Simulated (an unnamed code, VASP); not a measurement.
## Y2Be2N: VASP beside the unnamed code

```xyz
5
Lattice="3.8039 0.0000 0.0000 -1.9019 3.2942 0.0000 0.0000 0.0000 6.3921" Properties=species:S:1:pos:R:3 pbc="T T T"
Y     0.0000    2.1962    1.8493
Y     1.9019    1.0981    4.5429
Be    0.0000    2.1962    4.9260
Be    1.9019    1.0981    1.4661
N     0.0000    0.0000    3.1961
```

Alike in both runs: task relaxation of cell and atoms; functional PBE; k mesh 6 × 6 × 4; occupations gaussian, width 0.1 eV; no spin polarisation.

|  | VASP | unnamed code |
| --- | --- | --- |
| version | VASP 6.6.1 | unnamed code |
| potentials or method | VASP PAW PBE potentials, release 64 (Y_sv, Be, N) | scalar-relativistic, plane waves, PAW |
| plane-wave cutoff (eV) | 600 | 420 |
| valence electrons in the cell | 31 | 31 |

```csv
,VASP,unnamed code,unnamed code less VASP
"gap on the k mesh at the Fermi level, each at its own relaxed structure (eV)",none,none,-
relaxed volume (Å³/atom),17.06,17.10,+0.040
relaxed length of the cell vector where the two differ most in proportion (Å),3.542,3.545,+0.0030
```

A gap of «none» marks a metal or a gap that the smearing closes.

Cost of the runs:

|  | VASP | unnamed code |
| --- | --- | --- |
| wall time | not given | 20 s |
| run on | 1 core | 1 thread |
| processor | Intel Xeon 8259CL | Intel Xeon 6975P-C (Granite Rapids) |
| launch command | `mpirun -np 1 vasp_std > vasp.out` | `dft run input.yaml --threads 1 --pin off --max-ram 2560MiB --backend cpu --events-out ev --progress --plain --runs-dir out` |

Each time is that of a single run on a shared host, so it is rough. The unnamed code's time covers its whole relaxation, of 15 steps. The unnamed code was a development build.
